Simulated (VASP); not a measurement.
# MgSnSb2 (P3m1) in VASP: settings compared, part 2 of 3

VASP 6.6.1. The steps go on from the part before.

### Step 4. Single point, PBE

This run uses another cell than the first one, of 34.91 Å³/atom.

The input, INCAR:

```
SYSTEM = MgSnSb2
PREC     = Accurate       ! precision mode
ENCUT    = 600            ! plane-wave cutoff, eV
EDIFF    = 1E-6           ! SCF threshold, eV
ISMEAR   = -1             ! smearing method
SIGMA    = 0.02           ! smearing width, eV
LREAL    = .FALSE.        ! projectors in reciprocal space
LASPH    = .TRUE.         ! aspherical terms in the spheres
NELM     = 120            ! most SCF steps
ALGO     = Normal         ! electronic algorithm
ISIF     = 2              ! what is computed and relaxed
LWAVE    = .FALSE.        ! write WAVECAR
LCHARG   = .TRUE.         ! write CHGCAR
GGA      = PE             ! functional
LELF     = .TRUE.         ! ELF
LVHAR    = .TRUE.       
NBANDS   = 21             ! bands
GGA_COMPAT= .FALSE.
```

The input, KPOINTS:

```
regular mesh
0
G
  6 6 4
  0 0 0
```

The input, POSCAR:

```
MgSnSb2
1.0
    4.6286143573      0.0000000000      0.0000000000
   -2.3143071787      4.0084976178      0.0000000000
    0.0000000000      0.0000000000      7.5251847826
Mg Sn Sb
1 1 2
Direct
    0.3333333333      0.6666666667     -0.0294816799
    0.6666666667      0.3333333333      0.5242701676
    0.3333333333      0.6666666667      0.3635509170
    0.6666666667      0.3333333333      0.8916605953
```

Potentials or basis: VASP PAW PBE potentials, release 64 (Mg, Sn_d, Sb).

Run with:

```
cat potpaw_PBE.64/Mg/POTCAR potpaw_PBE.64/Sn_d/POTCAR potpaw_PBE.64/Sb/POTCAR > POTCAR
mpirun -np 1 vasp_std > vasp.out
```

OUTCAR:

```text
SYSTEM = MgSnSb2
   PREC = Accurate
   ENCUT = 600
   EDIFF = 1E-6
   ISMEAR = -1
   LREAL = .FALSE.
   LASPH = .TRUE.
   NELM = 120
   ISIF = 2
   GGA = PE

 ion  position               nearest neighbor table
   1  0.333  0.667  0.971-   4 2.74   4 2.74   4 2.74   3 2.96
   2  0.667  0.333  0.524-   4 2.76   3 2.93   3 2.93   3 2.93
   3  0.333  0.667  0.364-   2 2.93   2 2.93   2 2.93   1 2.96
   4  0.667  0.333  0.892-   1 2.74   1 2.74   1 2.74   2 2.76

  LATTYP: Found a hexagonal cell.
 ALAT       =     4.6286143573
 C/A-ratio  =     1.6257964483

  Lattice vectors:

 A1 = (   4.6286143573,   0.0000000000,   0.0000000000)
 A2 = (  -2.3143071787,   4.0084976178,   0.0000000000)
 A3 = (   0.0000000000,   0.0000000000,   7.5251847826)

Analysis of symmetry for initial positions (statically):
=====================================================================
 Subroutine PRICEL returns:
 Original cell was already a primitive cell.

 Routine SETGRP: Setting up the symmetry group for a
 hexagonal supercell.
[... 166 lines left out ...]
  free energy    TOTEN  =       -13.96573132 eV

  energy without entropy =      -13.96453298  energy(sigma->0) =      -13.96513215

 E-fermi :   3.9262     XC(G=0):  -8.2334

 val. band max:        3.9182883989   @ k =   0.0000   0.0000   0.2500
 cond. band min:       4.0387175155   @ k =   0.0000   0.0000   0.0000
 fundamental gap:      0.1204291166
 Fermi energy:         3.9262434175

 k-point     1 :       0.0000    0.0000    0.0000
  band No.  band energies     occupation
      1     -17.8453      2.00000
      2     -17.8453      2.00000
      3     -17.8222      2.00000
      4     -17.8001      2.00000
      5     -17.8001      2.00000
      6      -6.8504      2.00000
[... 565 lines left out ...]
     20       9.8822      0.00000
     21      10.3466      0.00000

------------------------ aborting loop because EDIFF is reached ----------------------------------------

  FORCE on cell =-STRESS in cart. coord.  units (eV):
  Direction    XX          YY          ZZ          XY          YZ          ZX
  --------------------------------------------------------------------------------------
  -------------------------------------------------------------------------------------
  Total        0.9956786      0.9956786      1.0167001     -0.0000000      0.0000000      0.0000000
  in kB       11.4256246     11.4256246     11.6668505     -0.0000000      0.0000000      0.0000000
  external PRESSURE =      11.5060332 kB  Pullay stress =       0.0000000 kB

 VOLUME and BASIS-vectors are now :
 -----------------------------------------------------------------------------
  energy-cutoff  :      600.00
  volume of cell :      139.62
      direct lattice vectors                 reciprocal lattice vectors
     4.628614357  0.000000000  0.000000000     0.216047379  0.124735012  0.000000000
    -2.314307179  4.008497618  0.000000000     0.000000000  0.249470025  0.000000000
     0.000000000  0.000000000  7.525184783     0.000000000  0.000000000  0.132887102

 POSITION                                       TOTAL-FORCE (eV/Angst)
 -----------------------------------------------------------------------------------
     -0.00000      2.67233      7.30333        -0.000000     -0.000000      0.011918
      2.31431      1.33617      3.94523         0.000000     -0.000000     -0.100366
     -0.00000      2.67233      2.73579        -0.000000      0.000000     -0.099184
      2.31431      1.33617      6.70991        -0.000000     -0.000000      0.187632
 -----------------------------------------------------------------------------------
    total drift:                               -0.000000      0.000000     -0.000913

  FREE ENERGIE OF THE ION-ELECTRON SYSTEM (eV)
  ---------------------------------------------------
  free  energy   TOTEN  =       -13.9657313227 eV

  energy  without entropy=      -13.9645329848  energy(sigma->0) =      -13.96513215
```

OSZICAR:

```text
N       E                     dE             d eps       ncg     rms          rms(c)
DAV:   1     0.178669333963E+03    0.17867E+03   -0.11769E+04  1008   0.129E+03
DAV:   2     0.469889869577E+01   -0.17397E+03   -0.16784E+03  1085   0.306E+02
DAV:   3    -0.136721973699E+02   -0.18371E+02   -0.18074E+02  1196   0.969E+01
DAV:   4    -0.143023873590E+02   -0.63019E+00   -0.62926E+00  1226   0.198E+01
DAV:   5    -0.143209962639E+02   -0.18609E-01   -0.18608E-01  1294   0.358E+00    0.423E+00
DAV:   6    -0.140071081595E+02    0.31389E+00   -0.45745E-01  1221   0.429E+00    0.240E+00
DAV:   7    -0.139646401116E+02    0.42468E-01   -0.51316E-01  1208   0.308E+00    0.101E+00
DAV:   8    -0.139645138428E+02    0.12627E-03   -0.53271E-02  1113   0.125E+00    0.902E-01
DAV:   9    -0.139661947414E+02   -0.16809E-02   -0.46230E-03  1186   0.347E-01    0.296E-01
DAV:  10    -0.139654577765E+02    0.73696E-03   -0.72005E-03  1155   0.505E-01    0.179E-01
DAV:  11    -0.139656319543E+02   -0.17418E-03   -0.11931E-03  1238   0.152E-01    0.135E-01
DAV:  12    -0.139656930516E+02   -0.61097E-04   -0.17992E-04  1127   0.104E-01    0.131E-01
DAV:  13    -0.139657280654E+02   -0.35014E-04   -0.72190E-05  1113   0.393E-02    0.541E-02
DAV:  14    -0.139657298668E+02   -0.18014E-05   -0.69029E-06  1259   0.231E-02    0.848E-03
DAV:  15    -0.139657310064E+02   -0.11396E-05   -0.22029E-06   927   0.789E-03    0.252E-03
DAV:  16    -0.139657313227E+02   -0.31639E-06   -0.37508E-07   797   0.335E-03
   1 F= -.13965731E+02 E0= -.13965132E+02  d E =-.119834E-02
```

stdout:

```text
POSCAR found type information on POSCAR MgSnSb
 POSCAR found :  3 types and       4 ions
 scaLAPACK will be used
 LDA part: xc-table for (Slater+PW92), standard interpolation
 POSCAR, INCAR and KPOINTS ok, starting setup
 FFT: planning ... GRIDC
 FFT: planning ... GRID_SOFT
 FFT: planning ... GRID
 WAVECAR not read
 entering main loop
```

It took 47 s on 1 thread of Intel Xeon 6975P-C (Granite Rapids), shared host; peak memory 0.35 GiB.

Results:

| Item | Value |
| --- | --- |
| Free energy | -13.9657 eV |
| Pressure | 1.2 GPa |
| Largest force | 0.188 eV/Å |
| Band gap on the k mesh | zero (bands 13 and 14 overlap by 0.21 eV) |

Forces on the atoms (eV/Å):
```
Mg   0.000  0.000  0.012
Sn   0.000  0.000 -0.100
Sb   0.000  0.000 -0.099
Sb   0.000  0.000  0.188
```

Caveat: spin-orbit coupling is left out, which moves the levels of the heavy elements.

[end of part 2 of 3]
